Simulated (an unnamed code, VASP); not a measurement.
**One calculation of ZnS, two programs**

File POSCAR:

```
ZnS
1.0
    1.9223117153      1.1098471863      9.4474874324
   -1.9223117153      1.1098471863      9.4474874324
    0.0000000000     -2.2196943726      9.4474874324
Zn S
3 3
Direct
    0.9999752231      0.9999752231      0.9999752231
    0.2222749271      0.2222749271      0.2222749271
    0.4445585041      0.4445585041      0.4445585041
    0.0832701740      0.0832701740      0.0832701740
    0.5278391409      0.5278391409      0.5278391409
    0.3054080309      0.3054080309      0.3054080309
```

File INCAR.step1:

```
ALGO = Normal
EDIFF = 1E-5
ENCUT = 610
GGA = PE
GGA_COMPAT = F
ISMEAR = 0
KPAR = 8
LASPH = T
LCHARG = F
LREAL = F
LWAVE = T
NBANDS = 36
NELM = 120
PREC = Accurate
SIGMA = 0.01
```

File INCAR.step2:

```
ALGO = Normal
EDIFF = 1E-6
ENCUT = 610
GGA_COMPAT = F
ISIF = 2
ISMEAR = 0
ISTART = 1
KPAR = 8
LASPH = T
LCHARG = F
LMIXTAU = T
LREAL = F
LWAVE = F
METAGGA = R2SCAN
NBANDS = 36
NELM = 120
PREC = Accurate
SIGMA = 0.01
```

The input KPOINTS:

```
k-points
0
Gamma
  6 6 6
```

Input for the unnamed code:

```yaml
crystal:
  lattice:
    - [1.9223117153, 1.1098471863, 9.4474874324]
    - [-1.9223117153, 1.1098471863, 9.4474874324]
    - [0.0, -2.2196943726, 9.4474874324]
  atoms:
    - { symbol: Zn, position: [0.9999752231, 0.9999752231, 0.9999752231] }
    - { symbol: Zn, position: [0.2222749271, 0.2222749271, 0.2222749271] }
    - { symbol: Zn, position: [0.4445585041, 0.4445585041, 0.4445585041] }
    - { symbol: S, position: [0.083270174, 0.083270174, 0.083270174] }
    - { symbol: S, position: [0.5278391409, 0.5278391409, 0.5278391409] }
    - { symbol: S, position: [0.3054080309, 0.3054080309, 0.3054080309] }
kpoints:
  mp_grid: { grid: [6, 6, 6] }
hamiltonian:
  xc: r2scan
scf:
  occupations: { method: fixed }
  n_extra_bands: 5
output:
  forces: true
  stress: true
  eigenvalues: true
```

Alike in both runs: task single point; functional r2SCAN; k mesh 6 × 6 × 6; no spin polarisation.

|  | VASP | unnamed code |
| --- | --- | --- |
| version | VASP 6.6.1 | unnamed code |
| potentials or method | VASP PAW PBE potentials, release 64 (Zn, S) | plane waves, PAW |
| plane-wave cutoff (eV) | 610 | 500 |
| occupations | gaussian, width 0.01 eV | fixed |
| valence electrons in the cell | 54 | 54 |

|  | VASP | unnamed code | unnamed code less VASP |
| --- | --- | --- | --- |
| gap on the k mesh at the Fermi level (eV) | 2.62 | 2.62 | -0.008 |
| pressure (GPa) | -2.1 | -2.1 | -0.01 |
| rms of the force components (eV/Å) | 0.006 | 0.001 | -0.0047 |

VASP's potentials were made for PBE, not for r2SCAN. Atom by atom the forces differ by 0.005 eV/Å (rms over components).

Cost of the runs:

- unnamed code: 14 s of wall time on 2 threads of an Arm Neoverse V2, started by `dft run input.yaml --threads 2 --pin off --max-ram 3686MiB --backend cpu --events-out ev --progress --plain --runs-dir out`.

Each run was timed once on a host shared with other jobs, which can slow it. A time includes anything else that the run computed. The unnamed code was a development build. These times show the scale of the cost.
